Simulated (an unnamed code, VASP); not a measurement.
Two plane-wave programs on WO

```
W O
1.0
     2.52111    0.00000    0.00000
     0.00000    2.52111    0.00000
     0.00000    0.00000    2.52111
W O
1 1
Direct
  0.00000 0.00000 0.00000
  0.50000 0.50000 0.50000
```

Alike in both runs: task relaxation of cell and atoms; functional PBE; k mesh 8 × 8 × 8; occupations gaussian, width 0.1 eV; no spin polarisation.

|  | VASP | unnamed code |
| --- | --- | --- |
| version | VASP 6.6.1 | unnamed code |
| potentials or method | VASP PAW PBE potentials, release 64 (W_sv, O), cutoff 600 eV | scalar-relativistic, plane waves, PAW |
| valence electrons in the cell | 20 | 20 |

The unnamed code gave:

| Quantity | Value |
| --- | --- |
| gap on the k mesh at the Fermi level, each at its own relaxed structure (eV) | none |
| relaxed volume (Å³/atom) | 11.28 |
| relaxed cell length with the largest relative difference (Å) | 2.825 |

Q: Which values does VASP return?

A: gap on the k mesh at the Fermi level, each at its own relaxed structure (eV): none; relaxed volume (Å³/atom): 11.31; relaxed cell length with the largest relative difference (Å): 2.828.

A gap of «none» marks a metal or a gap that the smearing closes.

Spin-orbit coupling is off throughout. Noted on VASP's run: the volume moved by over 15 %.

How long it took:

|  | VASP | unnamed code |
| --- | --- | --- |
| wall time | not given | 13 s |
| run on | 1 core | 1 thread |
| processor | Intel Xeon 6975P-C | Arm Neoverse N1 |
| launch command | `mpirun -np 1 vasp_std > vasp.out` | `dft run input.yaml --threads 1 --pin off --max-ram 2560MiB --backend cpu --events-out ev --progress --plain --runs-dir out` |

Each run was timed once on a host shared with other jobs, which can slow it. The unnamed code's time covers its whole relaxation, of 9 steps. The unnamed code was a development build.
